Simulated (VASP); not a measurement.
Set up this calculation in VASP 6.6.1, as the native input.

| Item | Value |
| --- | --- |
| Task | single point |
| Functional | LDA |
| Potentials or basis | VASP PAW LDA potentials, release 64 (Te) |
| Cutoff | 520 eV |
| k mesh | 8 × 8 × 11 |
| Occupations | fermi-dirac, width 0.1 eV |
| Spin | no spin polarisation |
| Dipole correction | no |
| Further INCAR settings | ALGO = Normal; EDIFF = 1e-06; NBANDS = 16 |

The structure of Te lies in POSCAR:

```
Te
1.0
    5.5325454288      0.0000000000      0.0000000000
   -2.7662727144      4.7913248890      0.0000000000
    0.0000000000      0.0000000000      3.3076849381
Te
3
Direct
    1.0000000000      0.0000000000      0.0000000000
    0.3333333333      0.6666666667      0.5000000000
    0.6666666667      0.3333333333      0.5000000000
```

This isn't the form of Te at room conditions, which is trigonal, of chains.

One way to write it, as run:

INCAR

```
PREC = Accurate
ENCUT = 520
EDIFF = 1E-6
ISMEAR = -1
SIGMA = 0.1
LREAL = False
LASPH = True
NELM = 100
ALGO = Normal
ISIF = 2
LWAVE = False
LCHARG = False
GGA = CA
NBANDS = 16
```

KPOINTS

```
regular mesh
0
Gamma
  8 8 11
```

Potentials or basis: VASP PAW LDA potentials, release 64 (Te).

The run is started by

```bash
$ cat potpaw_LDA.64/Te/POTCAR > POTCAR
$ mpirun -np 1 vasp_std > vasp.out
```

It gave:

```yaml
Pressure: -4.3 GPa
Band_gap_on_the_k_mesh: zero (bands 9 and 10 overlap by 4.89 eV)
```

Caveat: the cell stands under tension; spin-orbit coupling is left out, which moves the levels of the heavy elements.

Run time: 32 s on 1 thread of Intel(R) Xeon(R) 6975P-C (Granite Rapids) (shared host), peak memory 0.21 GiB.
